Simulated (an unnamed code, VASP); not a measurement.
## One calculation of CaHf, two programs

File INCAR:

```
  PREC = Accurate
  ENCUT = 600
  EDIFF = 1E-6
  ISMEAR = 0
  SIGMA = 0.1
  LREAL = F
  LASPH = T
  NELM = 60
  ALGO = Normal
  ISIF = 3
  LWAVE = F
  LCHARG = F
  GGA = PE
  IBRION = 2
  NSW = 90
  EDIFFG = -0.04
```

KPOINTS

```
Automatic mesh
0
Gamma
  6 6 4
```

POSCAR

```
CaHf
1.0
    4.0538258500      0.0000000000      0.0000000000
   -2.0269129200      3.5107161700      0.0000000000
    0.0000000000      0.0000000000      5.2884934100
Ca Hf
2 2
Direct
    0.3333333300      0.6666666700      0.2500000000
    0.6666666700      0.3333333300      0.7500000000
    0.0000000000      0.0000000000      0.0000000000
    0.0000000000      0.0000000000      0.5000000000
```

Input for the unnamed code:

```yaml
crystal:
  lattice:
    - [4.05382585, 0.0, 0.0]
    - [-2.02691292, 3.51071617, 0.0]
    - [0.0, 0.0, 5.28849341]
  atoms:
    - { symbol: Ca, position: [0.33333333, 0.66666667, 0.25] }
    - { symbol: Ca, position: [0.66666667, 0.33333333, 0.75] }
    - { symbol: Hf, position: [0.0, 0.0, 0.0] }
    - { symbol: Hf, position: [0.0, 0.0, 0.5] }
basis:
  ecutwfc: 420
kpoints:
  mp_grid: { grid: [6, 6, 4] }
hamiltonian:
  xc: pbe
scf:
  occupations: { method: gaussian, width: 0.1 }
  lower_state_search: "off"
output:
  forces: true
  stress: true
  eigenvalues: true
relax:
  adjacent_minimum: "off"
  f_tol: 0.04
  max_steps: 70
  cell: { stress_tol: 0.4 }
```

Change from the starting cell: species swapped into the NiSb type (P6_3/mmc, No. 194).

Alike in both runs: task relaxation of cell and atoms; functional PBE; k mesh 6 × 6 × 4; occupations gaussian, width 0.1 eV; no spin polarisation.

```csv
,VASP,unnamed code
version,VASP 6.6.1,unnamed code
potentials or method,"VASP PAW PBE potentials, release 64 (Ca_sv, Hf_pv), cutoff 600 eV","scalar-relativistic, plane waves, PAW"
valence electrons in the cell,40,72
```

|  | VASP | unnamed code | unnamed code less VASP |
| --- | --- | --- | --- |
| gap on the k mesh at the Fermi level, each at its own relaxed structure (eV) | none | none | - |
| relaxed volume (Å³/atom) | 36.25 | 36.38 | +0.139 |
| relaxed length of the cell vector where the two differ most in proportion (Å) | 5.635 | 5.648 | +0.0134 |

A gap of «none» marks a metal or a gap that the smearing closes. VASP's potentials hold 40 valence electrons a cell and the unnamed code's 72, so a difference there can come from the potentials and not from the codes.

Spin-orbit coupling is off throughout. Noted on VASP's run: the volume moved by over 15 %.

Cost of the runs:

- unnamed code: 132 s of wall time on 1 thread of an Arm Neoverse V1, started by `dft run input.yaml --threads 1 --pin off --max-ram 2560MiB --backend cpu --events-out ev --progress --plain --runs-dir out`.

Each time is that of a single run on a host shared with other jobs, which can slow it. The unnamed code's time covers its whole relaxation, of 19 steps. The unnamed code was a development build.
